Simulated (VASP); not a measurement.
# GaN (P6_3mc) in VASP: single point with HSE06

Aim: the single point of GaN with HSE06.

All numbers are computed with VASP 6.6.1; they aren't measurements. Logs are shortened: lines on timing, memory, paths and dates and some standing lists are left out, and cuts for length are marked.

## 1. The cell of the first run

It takes space group P6_3mc (No. 186, hexagonal). Conventional cell: a = 3.170 Å, b = 3.170 Å, c = 5.185 Å, α = 90.00°, β = 90.00°, γ = 120.00°. Within 2.6 Å of Ga (site symmetry 3m) lie 4 N at 1.94 to 1.95 Å. Within 2.6 Å of N (site symmetry 3m) lie 4 Ga at 1.94 to 1.95 Å.

## 2. Single point, HSE06

POSCAR reads:

```
GaN
1.0
    3.1698659985      0.0000000000      0.0000000000
   -1.5849329993      2.7451844813      0.0000000000
    0.0000000000      0.0000000000      5.1850000000
Ga N
2 2
Direct
    0.3333333333      0.6666666667      0.0005580338
    0.6666666667      0.3333333333      0.5005580338
    0.3333333333      0.6666666667      0.3764419662
    0.6666666667      0.3333333333      0.8764419662
```

INCAR.step1 reads:

```
SYSTEM = GaN
PREC = Accurate ; ENCUT = 520
EDIFF = 1E-5 ; ISMEAR = 0
SIGMA = 0.03 ; LREAL = .False.
LASPH = .True. ; NELM = 60
ALGO = Normal ; ISIF = 2
LWAVE = .True. ; LCHARG = .False.
GGA = PE ; NBANDS = 26
KPAR = 2
```

INCAR.step2 reads:

```
SYSTEM = GaN
PREC = Accurate ; ENCUT = 520
EDIFF = 1E-6 ; ISMEAR = 0
SIGMA = 0.03 ; LREAL = .False.
LASPH = .True. ; NELM = 60
ALGO = Normal ; ISIF = 2
LWAVE = .False. ; LCHARG = .False.
GGA = PE ; LHFCALC = .True.
HFSCREEN = 0.2079 ; PRECFOCK = Normal
ISTART = 1 ; NBANDS = 26
KPAR = 2
```

KPOINTS reads:

```
regular mesh
0
Gamma
  6 6 4
  0 0 0
```

Potentials or basis: VASP PAW PBE potentials, release 64 (Ga_d, N).

Launch:

```bash
$ cat potpaw_PBE.64/Ga_d/POTCAR potpaw_PBE.64/N/POTCAR > POTCAR
$ cp INCAR.step1 INCAR
$ mpirun -np 2 vasp_std > vasp.out
$ cp INCAR.step2 INCAR
$ mpirun -np 2 vasp_std > vasp.out
```

OUTCAR:

```text
SYSTEM = GaN
   PREC = Accurate
   ENCUT = 520
   EDIFF = 1E-6
   ISMEAR = 0
   LREAL = .False.
   LASPH = .True.
   NELM = 60
   ISIF = 2
   GGA = PE
   LHFCALC = .True.
   HFSCREEN = 0.2079
   PRECFOCK = Normal
   ISTART = 1

 ion  position               nearest neighbor table
   1  0.333  0.667  0.001-   4 1.94   4 1.94   4 1.94   3 1.95
   2  0.667  0.333  0.501-   3 1.94   3 1.94   3 1.94   4 1.95
   3  0.333  0.667  0.376-   2 1.94   2 1.94   2 1.94   1 1.95
   4  0.667  0.333  0.876-   1 1.94   1 1.94   1 1.94   2 1.95

  LATTYP: Found a hexagonal cell.
 ALAT       =     3.1698659985
 C/A-ratio  =     1.6357158323

  Lattice vectors:

 A1 = (   3.1698659985,   0.0000000000,   0.0000000000)
 A2 = (  -1.5849329993,   2.7451844813,   0.0000000000)
 A3 = (   0.0000000000,   0.0000000000,   5.1850000000)

Analysis of symmetry for initial positions (statically):
=====================================================================
 Subroutine PRICEL returns:
 Original cell was already a primitive cell.

 Routine SETGRP: Setting up the symmetry group for a
 hexagonal supercell.

 Subroutine GETGRP returns: Found 12 space group operations
 (whereof  6 operations were pure point group operations)
 out of a pool of 24 trial point group operations.

The static configuration has the point symmetry C_3v.
 The point group associated with its full space group is C_6v.

Analysis of symmetry for dynamics (positions and initial velocities):
=====================================================================
 Subroutine PRICEL returns:
 Original cell was already a primitive cell.

 Routine SETGRP: Setting up the symmetry group for a
 hexagonal supercell.

 Subroutine GETGRP returns: Found 12 space group operations
 (whereof  6 operations were pure point group operations)
 out of a pool of 24 trial point group operations.

The dynamic configuration has the point symmetry C_3v.
 The point group associated with its full space group is C_6v.

 Subroutine INISYM returns: Found 12 space group operations
 (whereof  6 operations are pure point group operations),
 and found     1 'primitive' translations

----------------------------------------------------------------------------------------

                                     Primitive cell

  volume of cell :      45.1192

  direct lattice vectors                    reciprocal lattice vectors
     3.169865999  0.000000000  0.000000000     0.315470749  0.182137122  0.000000000
    -1.584932999  2.745184481  0.000000000     0.000000000  0.364274243  0.000000000
     0.000000000  0.000000000  5.185000000     0.000000000  0.000000000  0.192864031

  length of vectors
     3.169865999  3.169865999  5.185000000     0.364274243  0.364274243  0.192864031

  position of ions in fractional coordinates (direct lattice)
     0.333333333  0.666666667  0.000558034
     0.666666667  0.333333333  0.500558034
     0.333333333  0.666666667  0.376441966
     0.666666667  0.333333333  0.876441966

  ion indices of the primitive-cell ions
   primitive index   ion index
                 1           1
                 2           2
                 3           3
                 4           4

----------------------------------------------------------------------------------------

 KPOINTS: regular mesh

Automatic generation of k-mesh.
 Grid dimensions read from file:
 generate k-points for:    6    6    4

 Generating k-lattice:

  Cartesian coordinates                     Fractional coordinates (reciprocal lattice)
     0.052578458  0.030356187  0.000000000     0.166666667  0.000000000  0.000000000
     0.000000000  0.060712374  0.000000000     0.000000000  0.166666667  0.000000000
     0.000000000  0.000000000  0.048216008     0.000000000  0.000000000  0.250000000

  Length of vectors
     0.060712374  0.060712374  0.048216008

  Shift w.r.t. Gamma in fractional coordinates (k-lattice)
     0.000000000  0.000000000  0.000000000

 Subroutine IBZKPT returns following result:
 ===========================================

 Found     21 irreducible k-points:

 Following reciprocal coordinates:
            Coordinates               Weight
  0.000000  0.000000  0.000000      1.000000
  0.166667  0.000000  0.000000      6.000000
  0.333333  0.000000  0.000000      6.000000
  0.500000  0.000000  0.000000      3.000000
  0.166667  0.166667  0.000000      6.000000
  0.333333  0.166667  0.000000     12.000000
[... 13 lines left out ...]
  0.333333  0.166667  0.500000     12.000000
  0.333333  0.333333  0.500000      2.000000
   k-points           NKPTS =     21   k-points in BZ     NKDIM =    144   number of bands    NBANDS=     26
   number of dos      NEDOS =    301   number of ions     NIONS =      4
   total plane-waves  NPLWV =  23040
   dimension x,y,z NGX =    24 NGY =   24 NGZ =   40
   dimension x,y,z NGXF=    48 NGYF=   48 NGZF=   80
   ions per type =               2   2
   NGX,Y,Z   is equivalent  to a cutoff of  12.59, 12.59, 12.83 a.u.
   NGXF,Y,Z  is equivalent  to a cutoff of  25.17, 25.17, 25.65 a.u.
 SYSTEM =  GaN
   PREC   = accura    normal or accurate (medium, high low for compatibility)
   ISTART =      1    job   : 0-new  1-cont  2-samecut
   ICHARG =      0    charge: 1-file 2-atom 10-const
   ISPIN  =      1    spin polarized calculation?
   LNONCOLLINEAR =      F non collinear calculations
   LSORBIT =      F    spin-orbit coupling
   LASPH  =      T    aspherical Exc in radial PAW
   ENCUT  =  520.0 eV  38.22 Ry    6.18 a.u.   5.89  5.89  9.64*2*pi/ulx,y,z
   NELM   =     60;   NELMIN=  2; NELMDL=  0     # of ELM steps
   EDIFF  = 0.1E-05   stopping-criterion for ELM
   LREAL  =      F    real-space projection
   EDIFFG = 0.1E-04   stopping-criterion for IOM
   NSW    =      0    number of steps for IOM
   IBRION =     -1    ionic relax: 0-MD 1-quasi-New 2-CG
   NFREE  =      0    steps in history (QN), initial steepest desc. (CG)
   ISIF   =      2    stress and relaxation
   ISYM   =      3    0-nonsym 1-usesym 2-fastsym
   POTIM  = 0.5000    time-step for ionic-motion
   TEBEG  =    0.0;   TEEND  =   0.0 temperature during run
   PSTRESS=    0.0 pullay stress
   NELECT =      36.0000    total number of electrons
   NUPDOWN=      -1.0000    fix difference up-down
   EMIN   =  10.00;   EMAX   =-10.00  energy-range for DOS
   EFERMI =   0.00;   METHOD = LEGACY
   ISMEAR =     0;   SIGMA  =   0.03  broadening in eV -4-tet -1-fermi 0-gaus
   EFERMI_NEDOS =   21; number of points for ismear=-14 and -15
   IALGO  =     38    algorithm
   IMIX   =      1    mixing-type and parameters
     AMIX     =   0.40;   BMIX     =  1.00
     AMIX_MAG =   1.60;   BMIX_MAG =  1.00
  volume/ion in A,a.u.               =      11.28        76.12
  Fermi-wavevector in a.u.,A,eV,Ry     =   1.518408  2.869376 31.369104  2.305564
  Thomas-Fermi vector in A             =   2.627533
   LORBIT       =      0    0 simple, 1 ext, 2 COOP (PROOUT), +10 PAW based schemes
   GGA     = PE    functional components
   LHFCALC =     T    Hartree Fock is set to
   PRECFOCK=normal    Normal, Fast or Accurate (Low or Medium for compatibility)
   ENCUT4O =  -1.0   cutoff for four orbital integrals eV
   NKREDX  =     1    reduce k-point grid by
   NKREDY  =     1    reduce k-point grid by
   NKREDZ  =     1    reduce k-point grid by
   AEXX    =    0.2500 exact exchange contribution
   HFSCREEN=    0.2079 screening length (either q_TF or 0.3 A-1)
   HFSCREENC=   0.2079 screening length for correlation (either q_TF or 0.3 A-1)
   ENCUTFOCK=  -1.0 apply spherical cutoff to Coloumb kernel
   IVDW    =     0    specifies the selected vdW correction
   LEPSILON=     F    determine dielectric tensor
   LRPA    =     F    only Hartree local field effects (RPA)
 non-spin polarized calculation
 Gauss-broadening in eV      SIGMA  =   0.03
  energy-cutoff  :      520.00
  volume of cell :       45.12
 maximum number of plane-waves:      1244
 NGX is ok and might be reduce to    24

 number of electron      36.0000005 magnetization

 Free energy of the ion-electron system (eV)
  ---------------------------------------------------
  ext. energy  EPLUGINS =         0.00000000
  ---------------------------------------------------
  free energy    TOTEN  =       -29.51403887 eV

  energy without entropy =      -29.51403887  energy(sigma->0) =      -29.51403887

 E-fermi :   4.7822     XC(G=0):  -9.6154

 val. band max:        4.6362535203   @ k =   0.0000   0.0000   0.0000
 cond. band min:       7.8953639840   @ k =   0.0000   0.0000   0.0000
 fundamental gap:      3.2591104637
 Fermi energy:         4.7821771001

 k-point     1 :       0.0000    0.0000    0.0000
  band No.  band energies     occupation
      1     -12.9691      2.00000
      2     -12.2939      2.00000
      3     -10.9444      2.00000
      4     -10.9262      2.00000
      5     -10.9262      2.00000
      6     -10.8646      2.00000
[... 18 lines left out ...]
     25      18.1893      0.00000
     26      18.1893      0.00000

 k-point     2 :       0.1667    0.0000    0.0000
  band No.  band energies     occupation
      1     -12.7330      2.00000
      2     -12.2525      2.00000
      3     -10.9124      2.00000
      4     -10.8917      2.00000
      5     -10.8369      2.00000
      6     -10.8150      2.00000
[... 18 lines left out ...]
     25      17.7848      0.00000
     26      18.7608      0.00000

 k-point     3 :       0.3333    0.0000    0.0000
  band No.  band energies     occupation
      1     -12.3858      2.00000
      2     -12.2041      2.00000
      3     -10.8699      2.00000
      4     -10.8521      2.00000
      5     -10.7634      2.00000
      6     -10.7190      2.00000
[... 485 lines left out ...]
 k-point    20 :       0.3333    0.1667    0.5000
  band No.  band energies     occupation
      1     -12.1860      2.00000
      2     -12.1860      2.00000
      3     -10.8336      2.00000
      4     -10.8336      2.00000
      5     -10.7763      2.00000
      6     -10.7763      2.00000
[... 18 lines left out ...]
     25      18.8687      0.00000
     26      18.8687      0.00000

 k-point    21 :       0.3333    0.3333    0.5000
  band No.  band energies     occupation
      1     -12.1660      2.00000
      2     -12.1660      2.00000
      3     -10.7999      2.00000
      4     -10.7999      2.00000
      5     -10.7890      2.00000
      6     -10.7890      2.00000
[... 18 lines left out ...]
     25      20.2240      0.00000
     26      20.2240      0.00000

------------------------ aborting loop because EDIFF is reached ----------------------------------------

  FORCE on cell =-STRESS in cart. coord.  units (eV):
  Direction    XX          YY          ZZ          XY          YZ          ZX
  --------------------------------------------------------------------------------------
  -------------------------------------------------------------------------------------
  Total        0.5809425      0.5809425      0.1165630     -0.0000000      0.0000000      0.0000000
  in kB       20.6292069     20.6292069      4.1391396     -0.0000000      0.0000000      0.0000000
  external PRESSURE =      15.1325178 kB  Pullay stress =       0.0000000 kB

 VOLUME and BASIS-vectors are now :
 -----------------------------------------------------------------------------
  energy-cutoff  :      520.00
  volume of cell :       45.12
      direct lattice vectors                 reciprocal lattice vectors
     3.169865999  0.000000000  0.000000000     0.315470749  0.182137122  0.000000000
    -1.584932999  2.745184481  0.000000000     0.000000000  0.364274243  0.000000000
     0.000000000  0.000000000  5.185000000     0.000000000  0.000000000  0.192864031

 POSITION                                       TOTAL-FORCE (eV/Angst)
 -----------------------------------------------------------------------------------
     -0.00000      1.83012      0.00289        -0.000000     -0.000000     -0.022809
      1.58493      0.91506      2.59539         0.000000      0.000000     -0.022809
     -0.00000      1.83012      1.95185         0.000000      0.000000      0.022809
      1.58493      0.91506      4.54435         0.000000      0.000000      0.022809
 -----------------------------------------------------------------------------------
    total drift:                               -0.000001      0.000001      0.000682

  FREE ENERGIE OF THE ION-ELECTRON SYSTEM (eV)
  ---------------------------------------------------
  free  energy   TOTEN  =       -29.5140388729 eV

  energy  without entropy=      -29.5140388729  energy(sigma->0) =      -29.51403887
```

Wall time 47 min (2 MPI ranks of Intel Xeon Platinum 8488C (Sapphire Rapids), shared host); peak memory 0.28 GiB.

What came out:

| Quantity | Value |
| --- | --- |
| Free energy | -29.5140 eV |
| Pressure | 1.5 GPa |
| Largest force | 0.023 eV/Å |
| Band gap on the k mesh | 3.26 eV |

Forces in eV/Å, atoms in the order of the input:
```
Ga   0.000  0.000 -0.023
Ga   0.000  0.000 -0.023
N    0.000  0.000  0.023
N    0.000  0.000  0.023
```

Caveat: the PAW data sets were made with another functional, which shifts forces and pressure a little.
